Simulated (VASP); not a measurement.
Ge: single point with r2SCAN+D3(BJ)

Crystal: Ge.

```
Ge
1.0
     2.91000    0.00000    0.00000
    -1.45500    2.52013    0.00000
     0.00000    0.00000    4.75203
Ge
2
Direct
  0.33333 0.66667 0.25000
  0.66667 0.33333 0.75000
```

This isn't the form of Ge at room conditions, which is diamond.

```
Program             : VASP 6.6.1
Task                : single point
Functional          : r2SCAN
Dispersion          : D3(BJ)
Potentials or basis : VASP PAW PBE potentials, release 64 (Ge_d)
Cutoff              : 550 eV
k mesh              : 7 × 7 × 4
Occupations         : fermi-dirac, width 0.05 eV
Spin                : no spin polarisation
```

* Pressure: 5.0 GPa
* Band gap on the k mesh: zero (bands 14 and 15 overlap by 9.60 eV)
* Dispersion energy per atom: -0.180 eV

Stress tensor (GPa, compression positive):
```
4.50 0.00 0.00
0.00 4.50 0.00
0.00 0.00 6.13
```

Levels at points of the mesh, in eV from the Fermi level:
| k point | band 11 | band 12 | band 13 | band 14 | band 15 | band 16 | band 17 | band 18 |
| --- | --- | --- | --- | --- | --- | --- | --- | --- |
| (0.00, 0.00, 0.00) | -14.58 | -8.38 | -6.35 | 7.78 | 7.78 | 9.96 | 9.96 | 10.54 |
| (0.00, 0.00, 0.50) | -12.82 | -12.82 | 1.46 | 1.46 | 8.99 | 8.99 | 8.99 | 8.99 |

Wall time 80 s on 1 thread of Intel Xeon 8481C, with other jobs on the host, peak memory 0.17 GiB.

Caveat: three body term missing; the cell stands under pressure; the PAW data sets were made with another functional, which shifts forces and pressure a little.
